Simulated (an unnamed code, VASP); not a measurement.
TiTe2: VASP beside the unnamed code

```
Ti Te
1.0
     3.80918    0.00000    0.00000
    -1.90459    3.29885    0.00000
     0.00000    0.00000    6.94324
Ti Te
1 2
Direct
  0.00000 0.00000 0.00000
  0.66667 0.33333 0.29107
  0.33333 0.66667 0.70893
```

Alike in both runs: task single point; functional PBEsol; k mesh 15 × 15 × 8; occupations gaussian, width 0.1 eV; no spin polarisation.

|  | VASP | unnamed code |
| --- | --- | --- |
| version | VASP 6.6.1 | unnamed code |
| potentials or method | VASP PAW PBE potentials, release 64 (Ti_sv, Te) | scalar-relativistic, plane waves, PAW |
| plane-wave cutoff (eV) | 520 | 420 |
| valence electrons in the cell | 24 | 44 |

```tsv
	VASP	unnamed code	unnamed code less VASP
gap on the k mesh at the Fermi level (eV)	none	none	-
pressure (GPa)	-10.4	-10.4	-0.03
traceless stress, the component that is largest in VASP (GPa)	-4.99	-5.01	-0.028
rms of the force components (eV/Å)	0.962	0.970	+0.0082
```

VASP's potentials were made for PBE, not for PBEsol. Atom by atom the forces differ by 0.008 eV/Å (rms over components). A gap of «none» marks a metal or a gap that the smearing closes. With one functional, cell and mesh, what is left measures potentials, basis and numerics. VASP's potentials hold 24 valence electrons a cell and the unnamed code's 44, so a difference there can come from the potentials and not from the codes.

Spin-orbit coupling is off throughout.

Run times:

|  | VASP | unnamed code |
| --- | --- | --- |
| wall time | not given | 26 s |
| run on | 1 core | 1 thread |
| processor | Intel Xeon 8259CL | not recorded |
| launch command | `mpirun -np 1 vasp_std > vasp.out` | `dft run input.yaml --threads 1 --pin off --max-ram 1331MiB --backend cpu --events-out ev --progress --plain --runs-dir out` |

Each time is that of a single run on a host shared with other jobs, which can slow it. A run may also have computed things that aren't shown. The unnamed code was a development build.
